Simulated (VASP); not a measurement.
Here is a VASP 6.6.1 calculation.

INCAR

```
SYSTEM = HfO2
  PREC = Accurate
  ENCUT = 600
  EDIFF = 1E-6
  ISMEAR = 0
  SIGMA = 0.01
  LREAL = .False.
  LASPH = .True.
  NELM = 120
  ALGO = Normal
  ISIF = 2
  LWAVE = .False.
  LCHARG = .False.
  GGA = CA
  NBANDS = 18
  GGA_COMPAT = .False.
```

File KPOINTS:

```
regular mesh
0
Gamma
  6 6 6
  0 0 0
```

Contents of POSCAR:

```
HfO2
1.0
    0.0000000000      2.5004325190      2.5004325190
    2.5004325190      0.0000000000      2.5004325190
    2.5004325190      2.5004325190      0.0000000000
Hf O
1 2
Direct
    0.0000000000      0.0000000000      0.0000000000
    0.2500000000      0.2500000000      0.2500000000
    0.7500000000      0.7500000000      0.7500000000
```

Potentials or basis: VASP PAW LDA potentials, release 64 (Hf_pv, O).

Launch:

```sh
$ cat potpaw_LDA.64/Hf_pv/POTCAR potpaw_LDA.64/O/POTCAR > POTCAR
$ mpirun -np 1 vasp_std > vasp.out
```

Task: Estimate the pressure.

Result: -3.5 GPa.

Task: Predict the band gap on the k mesh.

Result: 3.70 eV.

Caveat: the cell stands under tension; spin-orbit coupling is left out, which moves the levels of the heavy elements. Expect the measured gap to be larger: semilocal functionals such as LDA lack the derivative discontinuity.

Cost: the LDA single point behind this (3 atoms in its input) took 6.5 s of wall time on one MPI rank of Intel Xeon 8481C. The host was shared with other jobs, which can slow a run.
